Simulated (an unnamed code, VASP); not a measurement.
## Ge: VASP beside the unnamed code

Contents of INCAR:

```
SYSTEM = Ge
PREC = Accurate
ENCUT = 520
EDIFF = 1E-6
ISMEAR = 0
SIGMA = 0.1
LREAL = .FALSE.
LASPH = .TRUE.
NELM = 80
ALGO = Normal
ISIF = 2
LWAVE = .FALSE.
LCHARG = .FALSE.
GGA = PE
NBANDS = 96
```

KPOINTS

```
regular mesh
0
G
  6 6 1
  0 0 0
```

Contents of POSCAR:

```
Ge
1.0
    3.9191847400      0.0000000000      0.0000000000
   -1.9595923700      3.3941135400      0.0000000000
    0.0000000000      0.0000000000     19.1999887400
Ge
12
Direct
    0.0000000000      0.0000000000      0.1875000000
    0.0000000000      0.0000000000      0.6875000000
    0.0000000000      0.0000000000      0.3125000000
    0.0000000000      0.0000000000      0.8125000000
    0.3333333300      0.6666666700      0.5208299800
    0.6666666700      0.3333333300      0.0208299800
    0.3333333300      0.6666666700      0.9791700200
    0.6666666700      0.3333333300      0.4791700200
    0.3333333300      0.6666666700      0.6458299800
    0.6666666700      0.3333333300      0.1458299800
    0.3333333300      0.6666666700      0.8541700200
    0.6666666700      0.3333333300      0.3541700200
```

Input for the unnamed code:

```yaml
crystal:
  lattice:
    - [3.91918474, 0.0, 0.0]
    - [-1.95959237, 3.39411354, 0.0]
    - [0.0, 0.0, 19.19998874]
  atoms:
    - { symbol: Ge, position: [0.0, 0.0, 0.1875] }
    - { symbol: Ge, position: [0.0, 0.0, 0.6875] }
    - { symbol: Ge, position: [0.0, 0.0, 0.3125] }
    - { symbol: Ge, position: [0.0, 0.0, 0.8125] }
    - { symbol: Ge, position: [0.33333333, 0.66666667, 0.52082998] }
    - { symbol: Ge, position: [0.66666667, 0.33333333, 0.02082998] }
    - { symbol: Ge, position: [0.33333333, 0.66666667, 0.97917002] }
    - { symbol: Ge, position: [0.66666667, 0.33333333, 0.47917002] }
    - { symbol: Ge, position: [0.33333333, 0.66666667, 0.64582998] }
    - { symbol: Ge, position: [0.66666667, 0.33333333, 0.14582998] }
    - { symbol: Ge, position: [0.33333333, 0.66666667, 0.85417002] }
    - { symbol: Ge, position: [0.66666667, 0.33333333, 0.35417002] }
basis:
  ecutwfc: 420
kpoints:
  mp_grid: { grid: [6, 6, 1] }
hamiltonian:
  xc: pbe
scf:
  occupations: { method: gaussian, width: 0.1 }
  lower_state_search: "off"
output:
  forces: true
  stress: true
  eigenvalues: true
```

Alike in both runs: task single point; functional PBE; k mesh 6 × 6 × 1; occupations gaussian, width 0.1 eV; no spin polarisation.

```csv
,VASP,unnamed code
version,VASP 6.6.1,unnamed code
potentials or method,"VASP PAW PBE potentials, release 64 (Ge_d)","scalar-relativistic, plane waves, PAW"
plane-wave cutoff (eV),520,420
valence electrons in the cell,168,168
```

The unnamed code gave:

- gap on the k mesh at the Fermi level (eV): 0.19
- least direct gap on the mesh (eV): 0.19
- pressure (GPa): 8.9
- traceless stress, the component that is largest in VASP (GPa): 0.08
- rms of the force components (eV/Å): 0.045

Problem. What did VASP give for the same quantities?

Solution. gap on the k mesh at the Fermi level (eV): 0.20; least direct gap on the mesh (eV): 0.20; pressure (GPa): 8.8; traceless stress, the component that is largest in VASP (GPa): 0.08; rms of the force components (eV/Å): 0.045.

Atom by atom the forces differ by 0.000 eV/Å (rms over components).

How long it took:

- unnamed code: 25 s of wall time on 1 thread of an AMD EPYC (Zen 3), started by `dft run input.yaml --threads 1 --pin off --max-ram 2560MiB --backend cpu --events-out ev --progress --plain --runs-dir out`.

Each run was timed once on a shared host, so it is rough. A run may also have computed things that aren't shown. The unnamed code was a development build. These times show the scale of the cost.
